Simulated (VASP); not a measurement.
# Ni (Fm-3m) in VASP: notebook

Ni is run at these levels: PBE; tasks: electric field gradients.

Everything below comes from runs of VASP 6.6.1. Logs are shortened: lines on timing, memory, paths and dates and some standing lists are left out, and cuts for length are marked.

## Step 1: The cell of the first run

The structure is cubic, space group Fm-3m (No. 225). The conventional cell has a = 3.448 Å, b = 3.448 Å, c = 3.448 Å, α = 90.00°, β = 90.00°, γ = 90.00°. Within 3.2 Å of Ni (site symmetry m-3m) lie 12 Ni at 2.44 Å.

## Step 2: Electric field gradients, PBE, collinear spin, ferromagnetic start (volume scaled by 0.9405)

Contents of INCAR:

```
  PREC = Accurate
  ENCUT = 520
  EDIFF = 1E-8
  ISMEAR = -1
  SIGMA = 0.08
  LREAL = F
  LASPH = T
  NELM = 150
  ALGO = Normal
  ISIF = 2
  LWAVE = F
  LCHARG = F
  ISPIN = 2
  MAGMOM = 1.5
  LORBIT = 11
  LMAXMIX = 4
  GGA = PE
  LEFG = T
  NBANDS = 15
```

Contents of KPOINTS:

```
regular mesh
0
Gamma
  18 18 18
```

Contents of POSCAR:

```
Ni
1.0
    0.0000000000      1.7239865095      1.7239865095
    1.7239865095      0.0000000000      1.7239865095
    1.7239865095      1.7239865095      0.0000000000
Ni
1
Direct
    0.0000000000      0.0000000000      0.0000000000
```

Potentials or basis: VASP PAW PBE potentials, release 64 (Ni).

On the command line:

```console
$ cat potpaw_PBE.64/Ni/POTCAR > POTCAR
$ mpirun -np 1 vasp_std > vasp.out
```

OUTCAR:

```text
PREC = Accurate
   ENCUT = 520
   EDIFF = 1E-8
   ISMEAR = -1
   LREAL = F
   LASPH = T
   NELM = 150
   ISIF = 2
   ISPIN = 2
   LORBIT = 11
   GGA = PE

 ion  position               nearest neighbor table
   1  0.000  0.000  0.000-

  LATTYP: Found a face centered cubic cell.
 ALAT       =     3.4479730190

  Lattice vectors:

 A1 = (   0.0000000000,   1.7239865095,   1.7239865095)
 A2 = (   1.7239865095,   0.0000000000,   1.7239865095)
 A3 = (   1.7239865095,   1.7239865095,   0.0000000000)

Analysis of symmetry for initial positions (statically):
=====================================================================
 Subroutine PRICEL returns:
 Original cell was already a primitive cell.

 Routine SETGRP: Setting up the symmetry group for a
 face centered cubic supercell.

 Subroutine GETGRP returns: Found 48 space group operations
 (whereof 48 operations were pure point group operations)
 out of a pool of 48 trial point group operations.

The static configuration has the point symmetry O_h .

Analysis of symmetry for dynamics (positions and initial velocities):
=====================================================================
 Subroutine PRICEL returns:
 Original cell was already a primitive cell.

 Routine SETGRP: Setting up the symmetry group for a
 face centered cubic supercell.

 Subroutine GETGRP returns: Found 48 space group operations
 (whereof 48 operations were pure point group operations)
 out of a pool of 48 trial point group operations.

The dynamic configuration has the point symmetry O_h .

Analysis of structural, dynamic, and magnetic symmetry:
=====================================================================
 Subroutine PRICEL returns:
 Original cell was already a primitive cell.

 Routine SETGRP: Setting up the symmetry group for a
 face centered cubic supercell.

 Subroutine GETGRP returns: Found 48 space group operations
 (whereof 48 operations were pure point group operations)
 out of a pool of 48 trial point group operations.

The overall configuration has the point symmetry O_h .

 Subroutine INISYM returns: Found 48 space group operations
 (whereof 48 operations are pure point group operations),
 and found     1 'primitive' translations

----------------------------------------------------------------------------------------

                                     Primitive cell

  volume of cell :      10.2478

  direct lattice vectors                    reciprocal lattice vectors
     0.000000000  1.723986509  1.723986509    -0.290025471  0.290025471  0.290025471
     1.723986509  0.000000000  1.723986509     0.290025471 -0.290025471  0.290025471
     1.723986509  1.723986509  0.000000000     0.290025471  0.290025471 -0.290025471

  length of vectors
     2.438085103  2.438085103  2.438085103     0.502338852  0.502338852  0.502338852

  position of ions in fractional coordinates (direct lattice)
     0.000000000  0.000000000  0.000000000

  ion indices of the primitive-cell ions
   primitive index   ion index
                 1           1

----------------------------------------------------------------------------------------

 KPOINTS: regular mesh

Automatic generation of k-mesh.
 Grid dimensions read from file:
 generate k-points for:   18   18   18

 Generating k-lattice:

  Cartesian coordinates                     Fractional coordinates (reciprocal lattice)
    -0.016112526  0.016112526  0.016112526     0.055555556  0.000000000  0.000000000
     0.016112526 -0.016112526  0.016112526     0.000000000  0.055555556  0.000000000
     0.016112526  0.016112526 -0.016112526     0.000000000  0.000000000  0.055555556

  Length of vectors
     0.027907714  0.027907714  0.027907714

  Shift w.r.t. Gamma in fractional coordinates (k-lattice)
     0.000000000  0.000000000  0.000000000

 Subroutine IBZKPT returns following result:
 ===========================================

 Found    195 irreducible k-points:

 Following reciprocal coordinates:
            Coordinates               Weight
  0.000000  0.000000  0.000000      1.000000
  0.055556  0.000000  0.000000      8.000000
  0.111111  0.000000  0.000000      8.000000
[... 60 lines left out ...]
     AMIX_MAG =   1.60;   BMIX_MAG =  1.00
  volume/ion in A,a.u.               =      10.25        69.16
  Fermi-wavevector in a.u.,A,eV,Ry     =   1.623794  3.068526 35.874582  2.636707
  Thomas-Fermi vector in A             =   2.717186
   LORBIT       =     11    0 simple, 1 ext, 2 COOP (PROOUT), +10 PAW based schemes
   GGA     = PE    functional components
   LHFCALC =     F    Hartree Fock is set to
   AEXX    =    0.0000 exact exchange contribution
   IVDW    =     0    specifies the selected vdW correction
   LEPSILON=     F    determine dielectric tensor
   LRPA    =     F    only Hartree local field effects (RPA)
 spin polarized calculation
  energy-cutoff  :      520.00
  volume of cell :       10.25
 maximum number of plane-waves:       291
   NGX =  9   NGY =  9   NGZ =  9

 number of electron      10.0000000 magnetization       1.5000000

 number of electron       9.9999990 magnetization       0.6044612

 Free energy of the ion-electron system (eV)
  ---------------------------------------------------
  ext. energy  EPLUGINS =         0.00000000
  ---------------------------------------------------
  free energy    TOTEN  =        -5.46278775 eV

  energy without entropy =       -5.43071184  energy(sigma->0) =       -5.44674979

 E-fermi :  10.2400     XC(G=0): -13.6125

 val. band max:       10.2354231138   @ k =  -0.3889   0.2778   0.0000
 cond. band min:      10.2402945847   @ k =   0.3889   0.0556   0.0000
 fundamental gap:      0.0048714709
 Fermi energy:        10.2399836331

 spin component 1

 k-point     1 :       0.0000    0.0000    0.0000
  band No.  band energies     occupation
      1       0.8140      1.00000
      2       7.6765      1.00000
      3       7.6765      1.00000
      4       7.6765      1.00000
      5       8.9458      1.00000
      6       8.9458      1.00000
      7      34.4780      0.00000
      8      38.8128      0.00000
      9      38.8128      0.00000
     10      38.8128      0.00000
     11      41.9759      0.00000
     12      41.9759      0.00000
     13      41.9759      0.00000
     14      44.7716      0.00000
[... 403 lines left out ...]
      4       7.9711      1.00000
      5       8.8376      1.00000
      6       9.1821      1.00000
      7      25.8579      0.00000
      8      33.0320      0.00000
      9      36.5435      0.00000
     10      38.8329      0.00000
     11      41.2319      0.00000
     12      41.4628      0.00000
     13      46.0152      0.00000
     14      47.2853      0.00000
     15      50.3649      0.00000

 [... further k-points ...]

 spin component 2

 k-point     1 :       0.0000    0.0000    0.0000
  band No.  band energies     occupation
      1       0.7877      1.00000
      2       8.3966      1.00000
      3       8.3966      1.00000
      4       8.3966      1.00000
      5       9.5192      0.99988
      6       9.5192      0.99988
      7      34.3346      0.00000
      8      38.7943      0.00000
      9      38.7943      0.00000
     10      38.7943      0.00000
     11      42.0831      0.00000
     12      42.0831      0.00000
     13      42.0831      0.00000
     14      44.6585      0.00000
[... 403 lines left out ...]
      4       8.6462      1.00000
      5       9.4611      0.99994
      6       9.8202      0.99477
      7      25.9954      0.00000
      8      33.0406      0.00000
      9      36.5263      0.00000
     10      38.9095      0.00000
     11      41.2778      0.00000
     12      41.4438      0.00000
     13      46.0157      0.00000
     14      47.4046      0.00000
     15      50.5458      0.00000

 [... further k-points ...]

------------------------ aborting loop because EDIFF is reached ----------------------------------------

  FORCE on cell =-STRESS in cart. coord.  units (eV):
  Direction    XX          YY          ZZ          XY          YZ          ZX
  --------------------------------------------------------------------------------------
  -------------------------------------------------------------------------------------
  Total        0.8893453      0.8893453      0.8893453     -0.0000000      0.0000000     -0.0000000
  in kB      139.0430949    139.0430949    139.0430949     -0.0000000      0.0000000     -0.0000000
  external PRESSURE =     139.0430949 kB  Pullay stress =       0.0000000 kB

 VOLUME and BASIS-vectors are now :
 -----------------------------------------------------------------------------
  energy-cutoff  :      520.00
  volume of cell :       10.25
      direct lattice vectors                 reciprocal lattice vectors
     0.000000000  1.723986509  1.723986509    -0.290025471  0.290025471  0.290025471
     1.723986509  0.000000000  1.723986509     0.290025471 -0.290025471  0.290025471
     1.723986509  1.723986509  0.000000000     0.290025471  0.290025471 -0.290025471

 POSITION                                       TOTAL-FORCE (eV/Angst)
 -----------------------------------------------------------------------------------
      0.00000      0.00000      0.00000         0.000000      0.000000      0.000000
 -----------------------------------------------------------------------------------
    total drift:                                0.000000     -0.000000     -0.000000

  FREE ENERGIE OF THE ION-ELECTRON SYSTEM (eV)
  ---------------------------------------------------
  free  energy   TOTEN  =        -5.4627877451 eV

  energy  without entropy=       -5.4307118445  energy(sigma->0) =       -5.44674979

 Electric field gradients (V/A^2)
---------------------------------------------------------------------
 ion       V_xx      V_yy      V_zz      V_xy      V_xz      V_yz
---------------------------------------------------------------------
   1       0.000     0.000     0.000     0.000     0.000     0.000
---------------------------------------------------------------------

 Electric field gradients after diagonalization (V/A^2)
 (convention: |V_zz| > |V_xx| > |V_yy|)
----------------------------------------------------------------------
 ion       V_xx      V_yy      V_zz     asymmetry (V_yy - V_xx)/ V_zz
----------------------------------------------------------------------
   1      -0.000    -0.000     0.001       0.000
----------------------------------------------------------------------

           NMR quadrupolar parameters

 Cq : quadrupolar parameter    Cq=e*Q*V_zz/h
 eta: asymmetry parameters     (V_yy - V_xx)/ V_zz
 Q  : nuclear electric quadrupole moment in mb (millibarn)
----------------------------------------------------------------------
 ion       Cq(MHz)       eta       Q (mb)
----------------------------------------------------------------------
   1       0.000       0.000       1.000
----------------------------------------------------------------------

 total charge

# of ion       s       p       d       tot
------------------------------------------
    1        0.524   0.554   8.346   9.423

 magnetization (x)

# of ion       s       p       d       tot
------------------------------------------
    1       -0.006  -0.024   0.641   0.610
```

Wall time 37 s (1 thread of Intel Xeon Platinum 8559C (Emerald Rapids), shared host); peak memory 0.15 GiB.

Results:

| Quantity | Value |
| --- | --- |
| Free energy | -5.4628 eV |
| Pressure | 13.9 GPa |
| Net moment | 0.60 μB per cell |
| Site moments | Ni +0.61 μB |
| Valence electrons inside the program's atomic spheres | Ni 9.42 |

Levels at points of the mesh, in eV from the Fermi level:
Spin up:
| k point | band 1 | band 2 | band 3 | band 4 | band 5 | band 6 | band 7 | band 8 | band 9 | band 10 |
| --- | --- | --- | --- | --- | --- | --- | --- | --- | --- | --- |
| (0.00, 0.00, 0.00) | -9.43 | -2.56 | -2.56 | -2.56 | -1.29 | -1.29 | 24.24 | 28.57 | 28.57 | 28.57 |
| (0.50, 0.00, 0.00) | -5.15 | -2.56 | -2.56 | -0.56 | -0.56 | -0.40 | 6.12 | 22.70 | 25.75 | 25.75 |
| (0.50, 0.50, 0.00) | -5.01 | -4.50 | -0.52 | -0.41 | -0.41 | 2.49 | 9.78 | 15.40 | 15.40 | 20.51 |
Spin down:
```
           k point  band 2  band 3  band 4  band 5  band 6  band 7  band 8  band 9
(0.00, 0.00, 0.00)   -1.84   -1.84   -1.84   -0.72   -0.72   24.09   28.55   28.55
(0.50, 0.00, 0.00)   -1.96   -1.96   -0.45    0.17    0.17    6.54   22.57   25.84
(0.50, 0.50, 0.00)   -3.91    0.08    0.42    0.42    2.47   10.02   15.42   15.42
```

Caveat: without QUAD_EFG the Cq values of the log hold for a quadrupole moment of 1 mb, not for the nuclei.

[end of part 1 of 3]
